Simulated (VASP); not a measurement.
Here is a VASP 6.6.1 calculation.

The input POSCAR:

```
NaH
1.0
    3.9533072863      0.0000000000      0.0000000000
   -1.9766536431      3.4236645389      0.0000000000
    0.0000000000      0.0000000000      4.8283237758
Na H
2 2
Direct
    0.3333333333      0.6666666667      0.2500000000
    0.6666666667      0.3333333333      0.7500000000
    0.6666666667      0.3333333333      0.2500000000
    0.3333333333      0.6666666667      0.7500000000
```

INCAR.step1

```
  ALGO = Normal
  EDIFF = 1E-5
  ENCUT = 550
  GGA = PE
  GGA_COMPAT = False
  ISMEAR = 0
  LASPH = True
  LCHARG = False
  LREAL = False
  LWAVE = True
  NBANDS = 16
  NELM = 120
  PREC = Accurate
  SIGMA = 0.01
```

Contents of INCAR.step2:

```
  ALGO = Normal
  EDIFF = 1E-6
  ENCUT = 550
  GGA_COMPAT = False
  ISIF = 2
  ISMEAR = 0
  ISTART = 1
  LASPH = True
  LCHARG = False
  LMIXTAU = True
  LREAL = False
  LWAVE = False
  METAGGA = R2SCAN
  NBANDS = 16
  NELM = 120
  PREC = Accurate
  SIGMA = 0.01
```

The input KPOINTS:

```
k-points
0
Gamma
  6 6 4
```

Potentials or basis: VASP PAW PBE potentials, release 64 (Na_pv, H).

The run is started by

```console
$ cat potpaw_PBE.64/Na_pv/POTCAR potpaw_PBE.64/H/POTCAR > POTCAR
$ cp INCAR.step1 INCAR
$ mpirun -np 1 vasp_std > vasp.out
$ cp INCAR.step2 INCAR
$ mpirun -np 1 vasp_std > vasp.out
```

Q: Predict the band gap on the k mesh.

A: 3.68 eV, indirect (least direct gap 4.57 eV).

Q: Estimate the pressure.

A: -0.1 GPa.

Stress tensor (GPa, compression positive):
```
-0.10  0.00  0.00
 0.00 -0.10  0.00
 0.00  0.00 -0.20
```

Caveat: the PAW data sets were made with another functional, which shifts forces and pressure a little. r2SCAN opens gaps a little over a GGA but as a rule still falls short of measured ones.

Cost: the r2SCAN single point behind this (4 atoms in its input) took 76 s (wall time) on one MPI rank of Intel Xeon Platinum 8488C (Sapphire Rapids). The host was shared, so the time is rough.
